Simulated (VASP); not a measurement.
Write the native input for VASP 6.6.1 that does the following.

```yaml
Task: relaxation of cell and atoms
Functional: r2SCAN
Potentials_or_basis: VASP PAW PBE potentials, release 64 (Na_pv, H)
Cutoff: 550 eV
k_mesh: 6 × 6 × 6
Occupations: gaussian, width 0.02 eV
Spin: no spin polarisation
Dipole_correction: no
Further_INCAR_settings: ALGO = Normal; EDIFF = 1e-07; IBRION = 2; EDIFFG = -0.03; NSW = 80; ISIF = 3
```

NaH:

```xyz
2
Lattice="0.0000 2.4400 2.4400 2.4400 0.0000 2.4400 2.4400 2.4400 0.0000" Properties=species:S:1:pos:R:3 pbc="T T T"
Na    0.0000    0.0000    0.0000
H     2.4400    2.4400    2.4400
```

One way to write it, as run:

POSCAR

```
NaH
1.0
    0.0000000000      2.4400000000      2.4400000000
    2.4400000000      0.0000000000      2.4400000000
    2.4400000000      2.4400000000      0.0000000000
Na H
1 1
Direct
    0.0000000000      0.0000000000      0.0000000000
    0.5000000000      0.5000000000      0.5000000000
```

INCAR.step1

```
ALGO = Normal ; EDIFF = 1E-5
EDIFFG = -0.005 ; ENCUT = 550
GGA = PE ; GGA_COMPAT = F
IBRION = 2 ; ISIF = 3
ISMEAR = 0 ; LASPH = T
LCHARG = F ; LREAL = F
LWAVE = T ; NELM = 120
NELMIN = 4 ; NSW = 100
PREC = Accurate ; SIGMA = 0.02
```

INCAR.step2

```
ALGO = Normal ; EDIFF = 1E-7
EDIFFG = -0.03 ; ENCUT = 550
GGA_COMPAT = F ; IBRION = 2
ISIF = 3 ; ISMEAR = 0
ISTART = 1 ; LASPH = T
LCHARG = F ; LMIXTAU = T
LREAL = F ; LWAVE = F
METAGGA = R2SCAN ; NELM = 120
NELMIN = 4 ; NSW = 80
PREC = Accurate ; SIGMA = 0.02
```

KPOINTS

```
k-points
0
Gamma
  6 6 6
```

Potentials or basis: VASP PAW PBE potentials, release 64 (Na_pv, H).

The run is started by

```console
$ cat potpaw_PBE.64/Na_pv/POTCAR potpaw_PBE.64/H/POTCAR > POTCAR
$ cp INCAR.step1 INCAR
$ mpirun -np 1 vasp_std > vasp.out
$ cp INCAR.step2 INCAR
$ mpirun -np 1 vasp_std > vasp.out
```

It gave:

```yaml
Relaxed_volume: 13.72 Å³/atom
Relaxed_cell: a = 3.386 Å, b = 3.386 Å, c = 3.386 Å, α = 60.00°, β = 60.00°, γ = 60.00°
Space_group_after_relaxing_to_0.1_Å: Fm-3m (No. 225)
Energy_gained_by_relaxing: 4.0 meV/atom
Ionic_steps: 4
Pressure_after_relaxing: -0.2 GPa
Band_gap_on_the_k_mesh: 4.46 eV (least direct gap 5.26 eV)
```

Caveat: the PAW data sets were made with another functional, which shifts forces and pressure a little.

Wall time 86 s on 1 thread of AMD EPYC 7R13 Processor (Zen 3) (shared host), peak memory 0.12 GiB.
